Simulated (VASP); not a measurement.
The system is Os.

```
CELL_PARAMETERS angstrom
-1.51829 1.51829 1.51829
1.51829 -1.51829 1.51829
1.51829 1.51829 -1.51829
ATOMIC_POSITIONS crystal
Os 0.00000 0.00000 0.00000
```

This isn't the form of Os at room conditions, which is hcp.

```yaml
Program: VASP 6.6.1
Task: relaxation of cell and atoms
Functional: LDA
Potentials_or_basis: VASP PAW LDA potentials, release 64 (Os)
Cutoff: 600 eV
k_mesh: 16 × 16 × 16
Occupations: gaussian, width 0.1 eV
Spin: no spin polarisation
```

At the start: pressure 5.6 GPa; volume 14.00 Å³/atom.

Question: How do energy, volume and symmetry change on relaxing?

Answer: Over 4 steps the energy falls by 3.3 meV/atom and the volume is 14.19 Å³/atom (+1.4 %); space group Im-3m (No. 229, to 0.1 Å) before and after.

The path:
| step | energy change (eV) | largest force (eV/Å) | pressure (GPa) | volume (Å³) |
| --- | --- | --- | --- | --- |
| 1 | 0.0000 | 0.0000 | 5.63 | 14.00 |
| 2 | 0.0519 | 0.0000 | -20.12 | 15.02 |
| 3 | -0.0033 | 0.0000 | -0.15 | 14.19 |
| 4 | -0.0033 | 0.0000 | 0.00 | 14.19 |

Final structure:
```
Os
1.0
    -1.52511    1.52511    1.52511
     1.52511   -1.52511    1.52511
     1.52511    1.52511   -1.52511
Os
1
Direct
  0.00000 0.00000 0.00000
```

Timing: the LDA cell relaxation behind this took 32 s of wall time on one MPI rank of Intel Xeon 8259CL. Command: `mpirun -np 1 vasp_std > vasp.out`. The host was shared with other jobs, which can slow a run.
